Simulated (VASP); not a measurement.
# TlGaSe3 (Pm-3m) in VASP: single point with PBE

Aim: the single point of TlGaSe3 with PBE.

Program: VASP 6.6.1. These are calculated values, not measurements. Logs are shortened: lines on timing, memory, paths and dates and some standing lists are left out, and cuts for length are marked.

## 1. The cell of the first run

Symmetry: Pm-3m, No. 221, cubic system. Conventional cell: a = 5.103 Å, b = 5.103 Å, c = 5.103 Å, α = 90.00°, β = 90.00°, γ = 90.00°. Tl (site symmetry m-3m) has 12 Se at 3.61 Å and 8 Ga at 4.42 Å within 4.7 Å. Ga (site symmetry m-3m) has 6 Se at 2.55 Å within 3.4 Å. Within 3.4 Å of Se (site symmetry 4/mmm) lie 2 Ga at 2.55 Å. Within 3.4 Å of Se (site symmetry 4/mmm) lie 2 Ga at 2.55 Å.

## 2. Single point, PBE

INCAR reads:

```
PREC = Accurate ; ENCUT = 500
EDIFF = 1E-6 ; ISMEAR = 0
SIGMA = 0.2 ; LREAL = F
LASPH = T ; NELM = 120
ALGO = Normal ; ISIF = 2
LWAVE = F ; LCHARG = F
GGA = PE ; NBANDS = 55
GGA_COMPAT = F
```

KPOINTS reads:

```
regular mesh
0
Gamma
  4 4 2
```

POSCAR reads:

```
TlGaSe3
1.0
    0.0000000000      5.1030340044      0.0000000000
    0.0000000000      0.0000000000      5.1030340044
   10.2060680089      0.0000000000      0.0000000000
Tl Ga Se
2 2 6
Direct
    0.5000000000      0.5000000000      0.2500000000
    0.5000000000      0.5000000000      0.7500000000
    1.0000000000      1.0000000000      0.0000000000
    1.0000000000      1.0000000000      0.5000000000
    1.0000000000      1.0000000000      0.2500000000
    1.0000000000      0.0000000000      0.7500000000
    0.5000000000      0.0000000000      0.0000000000
    0.5000000000      0.0000000000      0.5000000000
    1.0000000000      0.5000000000      0.0000000000
    1.0000000000      0.5000000000      0.5000000000
```

Potentials or basis: VASP PAW PBE potentials, release 64 (Tl_d, Ga_d, Se).

Run with:

```sh
cat potpaw_PBE.64/Tl_d/POTCAR potpaw_PBE.64/Ga_d/POTCAR potpaw_PBE.64/Se/POTCAR > POTCAR
mpirun -np 1 vasp_std > vasp.out
```

OUTCAR:

```text
PREC = Accurate
   ENCUT = 500
   EDIFF = 1E-6
   ISMEAR = 0
   LREAL = F
   LASPH = T
   NELM = 120
   ISIF = 2
   GGA = PE

 ion  position               nearest neighbor table
   1  0.500  0.500  0.250-
   2  0.500  0.500  0.750-
   3  0.000  0.000  0.000-   7 2.55   9 2.55   9 2.55   7 2.55   5 2.55   6 2.55
   4  0.000  0.000  0.500-   8 2.55  10 2.55  10 2.55   8 2.55   5 2.55   6 2.55
   5  0.000  0.000  0.250-   3 2.55   4 2.55
   6  0.000  0.000  0.750-   3 2.55   4 2.55
   7  0.500  0.000  0.000-   3 2.55   3 2.55
   8  0.500  0.000  0.500-   4 2.55   4 2.55
   9  0.000  0.500  0.000-   3 2.55   3 2.55
  10  0.000  0.500  0.500-   4 2.55   4 2.55

  LATTYP: Found a simple tetragonal cell.
 ALAT       =     5.1030340044
 C/A-ratio  =     2.0000000000

  Lattice vectors:

 A1 = (   0.0000000000,   5.1030340044,   0.0000000000)
 A2 = (   0.0000000000,   0.0000000000,   5.1030340044)
 A3 = (  10.2060680089,   0.0000000000,   0.0000000000)

Analysis of symmetry for initial positions (statically):
=====================================================================
 Subroutine PRICEL returns following result:

  LATTYP: Found a simple cubic cell.
 ALAT       =     5.1030340044

  Lattice vectors:

 A1 = (   0.0000000000,   5.1030340044,   0.0000000000)
 A2 = (   0.0000000000,   0.0000000000,   5.1030340044)
 A3 = (   5.1030340045,   0.0000000000,   0.0000000000)

   2 primitive cells build up your supercell.

 Routine SETGRP: Setting up the symmetry group for a
 simple tetragonal supercell.

 Subroutine GETGRP returns: Found 16 space group operations
 (whereof 16 operations were pure point group operations)
 out of a pool of 16 trial point group operations.

The static configuration has the point symmetry D_4h.

Analysis of symmetry for dynamics (positions and initial velocities):
=====================================================================
 Subroutine PRICEL returns following result:

  LATTYP: Found a simple cubic cell.
 ALAT       =     5.1030340044

  Lattice vectors:

 A1 = (   0.0000000000,   5.1030340044,   0.0000000000)
 A2 = (   0.0000000000,   0.0000000000,   5.1030340044)
 A3 = (   5.1030340045,   0.0000000000,   0.0000000000)

   2 primitive cells build up your supercell.

 Routine SETGRP: Setting up the symmetry group for a
 simple tetragonal supercell.

 Subroutine GETGRP returns: Found 16 space group operations
 (whereof 16 operations were pure point group operations)
 out of a pool of 16 trial point group operations.

The dynamic configuration has the point symmetry D_4h.

 Subroutine INISYM returns: Found 16 space group operations
 (whereof 16 operations are pure point group operations),
 and found     2 'primitive' translations

----------------------------------------------------------------------------------------

                                     Primitive cell

  volume of cell :     132.8879

  direct lattice vectors                    reciprocal lattice vectors
     0.000000000  5.103034004  0.000000000     0.000000000  0.195961853  0.000000000
     0.000000000  0.000000000  5.103034004     0.000000000  0.000000000  0.195961853
     5.103034004  0.000000000  0.000000000     0.195961853  0.000000000  0.000000000

  length of vectors
     5.103034004  5.103034004  5.103034004     0.195961853  0.195961853  0.195961853

  position of ions in fractional coordinates (direct lattice)
     0.500000000  0.500000000  0.500000000
     0.000000000  0.000000000  0.000000000
     0.000000000  0.000000000  0.500000000
     0.500000000  0.000000000  0.000000000
     0.000000000  0.500000000  0.000000000

  ion indices of the primitive-cell ions
   primitive index   ion index
                 1           1
                 2           3
                 3           5
                 4           7
                 5           9

----------------------------------------------------------------------------------------

 KPOINTS: regular mesh

Automatic generation of k-mesh.
 Grid dimensions read from file:
 generate k-points for:    4    4    2

 Generating k-lattice:

  Cartesian coordinates                     Fractional coordinates (reciprocal lattice)
     0.000000000  0.048990463  0.000000000     0.250000000  0.000000000  0.000000000
     0.000000000  0.000000000  0.048990463     0.000000000  0.250000000  0.000000000
     0.048990463  0.000000000  0.000000000     0.000000000  0.000000000  0.500000000

  Length of vectors
     0.048990463  0.048990463  0.048990463

  Shift w.r.t. Gamma in fractional coordinates (k-lattice)
     0.000000000  0.000000000  0.000000000

 Subroutine IBZKPT returns following result:
 ===========================================

 Found     12 irreducible k-points:

 Following reciprocal coordinates:
            Coordinates               Weight
  0.000000  0.000000  0.000000      1.000000
  0.250000  0.000000  0.000000      4.000000
  0.500000  0.000000  0.000000      2.000000
  0.250000  0.250000  0.000000      4.000000
  0.500000  0.250000  0.000000      4.000000
  0.500000  0.500000  0.000000      1.000000
  0.000000  0.000000  0.500000      1.000000
  0.250000  0.000000  0.500000      4.000000
  0.500000  0.000000  0.500000      2.000000
  0.250000  0.250000  0.500000      4.000000
  0.500000  0.250000  0.500000      4.000000
  0.500000  0.500000  0.500000      1.000000
   k-points           NKPTS =     12   k-points in BZ     NKDIM =     12   number of bands    NBANDS=     55
   number of dos      NEDOS =    301   number of ions     NIONS =     10
   total plane-waves  NPLWV = 128000
   dimension x,y,z NGX =    40 NGY =   40 NGZ =   80
   dimension x,y,z NGXF=    80 NGYF=   80 NGZF=  160
   ions per type =               2   2   6
   NGX,Y,Z   is equivalent  to a cutoff of  13.03, 13.03, 13.03 a.u.
   NGXF,Y,Z  is equivalent  to a cutoff of  26.06, 26.06, 26.06 a.u.
 SYSTEM =  unknown system
   PREC   = accura    normal or accurate (medium, high low for compatibility)
   ISTART =      0    job   : 0-new  1-cont  2-samecut
   ICHARG =      2    charge: 1-file 2-atom 10-const
   ISPIN  =      1    spin polarized calculation?
   LNONCOLLINEAR =      F non collinear calculations
   LSORBIT =      F    spin-orbit coupling
   LASPH  =      T    aspherical Exc in radial PAW
   ENCUT  =  500.0 eV  36.75 Ry    6.06 a.u.   9.30  9.30 18.61*2*pi/ulx,y,z
   NELM   =    120;   NELMIN=  2; NELMDL= -5     # of ELM steps
   EDIFF  = 0.1E-05   stopping-criterion for ELM
   LREAL  =      F    real-space projection
   EDIFFG = 0.1E-04   stopping-criterion for IOM
   NSW    =      0    number of steps for IOM
   IBRION =     -1    ionic relax: 0-MD 1-quasi-New 2-CG
   NFREE  =      0    steps in history (QN), initial steepest desc. (CG)
   ISIF   =      2    stress and relaxation
   ISYM   =      2    0-nonsym 1-usesym 2-fastsym
   POTIM  = 0.5000    time-step for ionic-motion
   TEBEG  =    0.0;   TEEND  =   0.0 temperature during run
   PSTRESS=    0.0 pullay stress
   NELECT =      88.0000    total number of electrons
   NUPDOWN=      -1.0000    fix difference up-down
   EMIN   =  10.00;   EMAX   =-10.00  energy-range for DOS
   EFERMI =   0.00;   METHOD = LEGACY
   ISMEAR =     0;   SIGMA  =   0.20  broadening in eV -4-tet -1-fermi 0-gaus
   EFERMI_NEDOS =   21; number of points for ismear=-14 and -15
   IALGO  =     38    algorithm
   IMIX   =      4    mixing-type and parameters
     AMIX     =   0.40;   BMIX     =  1.00
     AMIX_MAG =   1.60;   BMIX_MAG =  1.00
  volume/ion in A,a.u.               =      26.58       179.35
  Fermi-wavevector in a.u.,A,eV,Ry     =   1.132567  2.140241 17.452304  1.282708
  Thomas-Fermi vector in A             =   2.269268
   LORBIT       =      0    0 simple, 1 ext, 2 COOP (PROOUT), +10 PAW based schemes
   GGA     = PE    functional components
   LHFCALC =     F    Hartree Fock is set to
   AEXX    =    0.0000 exact exchange contribution
   IVDW    =     0    specifies the selected vdW correction
   LEPSILON=     F    determine dielectric tensor
   LRPA    =     F    only Hartree local field effects (RPA)
 non-spin polarized calculation
 Gauss-broadening in eV      SIGMA  =   0.20
  energy-cutoff  :      500.00
  volume of cell :      265.78
 maximum number of plane-waves:      6830
 NGX is ok and might be reduce to    40

 number of electron      88.0000035 magnetization

 Free energy of the ion-electron system (eV)
  ---------------------------------------------------
  ext. energy  EPLUGINS =         0.00000000
  ---------------------------------------------------
  free energy    TOTEN  =       -31.48079183 eV

  energy without entropy =      -31.20721821  energy(sigma->0) =      -31.34400502

 E-fermi :   2.9380     XC(G=0):  -9.3848

 val. band max:        2.9325934454   @ k =   0.2500   0.2500   0.5000
 cond. band min:       2.9796898206   @ k =   0.2500   0.0000   0.0000
 fundamental gap:      0.0470963753
 Fermi energy:         2.9380190449

 k-point     1 :       0.0000    0.0000    0.0000
  band No.  band energies     occupation
      1     -11.8260      2.00000
      2     -11.8260      2.00000
      3     -11.8250      2.00000
      4     -11.7654      2.00000
      5     -11.6095      2.00000
      6     -11.6095      2.00000
[... 47 lines left out ...]
     54       8.6122      0.00000
     55       8.6122      0.00000

 k-point     2 :       0.2500    0.0000    0.0000
  band No.  band energies     occupation
      1     -11.8255      2.00000
      2     -11.8075      2.00000
      3     -11.7947      2.00000
      4     -11.7426      2.00000
      5     -11.6110      2.00000
      6     -11.6095      2.00000
[... 47 lines left out ...]
     54       7.9060      0.00000
     55       8.2579      0.00000
[... 520 lines left out ...]
     54       7.6835      0.00000
     55       8.1281      0.00000

 k-point    12 :       0.5000    0.5000    0.5000
  band No.  band energies     occupation
      1     -11.7556      2.00000
      2     -11.7556      2.00000
      3     -11.7104      2.00000
      4     -11.7104      2.00000
      5     -11.6125      2.00000
      6     -11.6125      2.00000
[... 47 lines left out ...]
     54       7.3837      0.00000
     55       8.0272      0.00000

------------------------ aborting loop because EDIFF is reached ----------------------------------------

  FORCE on cell =-STRESS in cart. coord.  units (eV):
  Direction    XX          YY          ZZ          XY          YZ          ZX
  --------------------------------------------------------------------------------------
  -------------------------------------------------------------------------------------
  Total        0.5132806      0.5133219      0.5133219      0.0000000      0.0000000      0.0000000
  in kB        3.0942120      3.0944609      3.0944609      0.0000000      0.0000000      0.0000000
  external PRESSURE =       3.0943779 kB  Pullay stress =       0.0000000 kB

 VOLUME and BASIS-vectors are now :
 -----------------------------------------------------------------------------
  energy-cutoff  :      500.00
  volume of cell :      265.78
      direct lattice vectors                 reciprocal lattice vectors
     0.000000000  5.103034004  0.000000000     0.000000000  0.195961853  0.000000000
     0.000000000  0.000000000  5.103034004     0.000000000  0.000000000  0.195961853
    10.206068009  0.000000000  0.000000000     0.097980927  0.000000000  0.000000000

 POSITION                                       TOTAL-FORCE (eV/Angst)
 -----------------------------------------------------------------------------------
      2.55152      2.55152      2.55152         0.000000      0.000000      0.000000
      7.65455      2.55152      2.55152         0.000000     -0.000000      0.000000
      0.00000      0.00000      0.00000         0.000000      0.000000     -0.000000
      5.10303      0.00000      0.00000         0.000000      0.000000     -0.000000
      2.55152      0.00000      0.00000         0.000000      0.000000     -0.000000
      7.65455      0.00000      0.00000        -0.000000      0.000000     -0.000000
      0.00000      2.55152      0.00000         0.000000      0.000000     -0.000000
      5.10303      2.55152      0.00000        -0.000000      0.000000     -0.000000
      0.00000      0.00000      2.55152         0.000000      0.000000     -0.000000
      5.10303      0.00000      2.55152         0.000000      0.000000     -0.000000
 -----------------------------------------------------------------------------------
    total drift:                               -0.000000     -0.000000      0.000000

  FREE ENERGIE OF THE ION-ELECTRON SYSTEM (eV)
  ---------------------------------------------------
  free  energy   TOTEN  =       -31.4807918325 eV

  energy  without entropy=      -31.2072182096  energy(sigma->0) =      -31.34400502
```

It took 3.4 min on 1 thread of Intel Xeon 8259CL, shared host; peak memory 0.43 GiB.

What came out:

* Free energy: -31.4808 eV
* Pressure: 0.3 GPa
* Band gap on the k mesh: zero (bands 44 and 45 overlap by 1.16 eV)

Levels at points of the mesh, in eV from the Fermi level:
```csv
k point,band 40,band 41,band 42,band 43,band 44,band 45,band 46,band 47,band 48,band 49
"(0.00, 0.00, 0.00)",-0.57,-0.57,-0.50,-0.45,-0.45,-0.45,-0.28,-0.28,1.83,3.33
"(0.50, 0.00, 0.00)",-1.18,-0.94,-0.50,-0.28,-0.28,-0.24,0.72,1.83,3.17,3.33
"(0.50, 0.50, 0.00)",-0.24,-0.21,-0.21,0.72,0.72,0.72,0.72,3.17,3.67,3.67
"(0.00, 0.00, 0.50)",-1.01,-0.77,-0.77,-0.40,-0.40,-0.40,-0.40,0.92,0.92,3.88
"(0.50, 0.00, 0.50)",-0.79,-0.73,-0.73,-0.64,-0.64,0.04,0.04,2.27,2.27,3.78
"(0.50, 0.50, 0.50)",-0.23,-0.02,-0.02,-0.02,-0.02,0.72,0.72,4.02,4.02,4.02
```

Caveat: spin-orbit coupling is left out, which moves the levels of the heavy elements.

The gap in the log of VASP goes by the Fermi energy; the results here count the filled bands.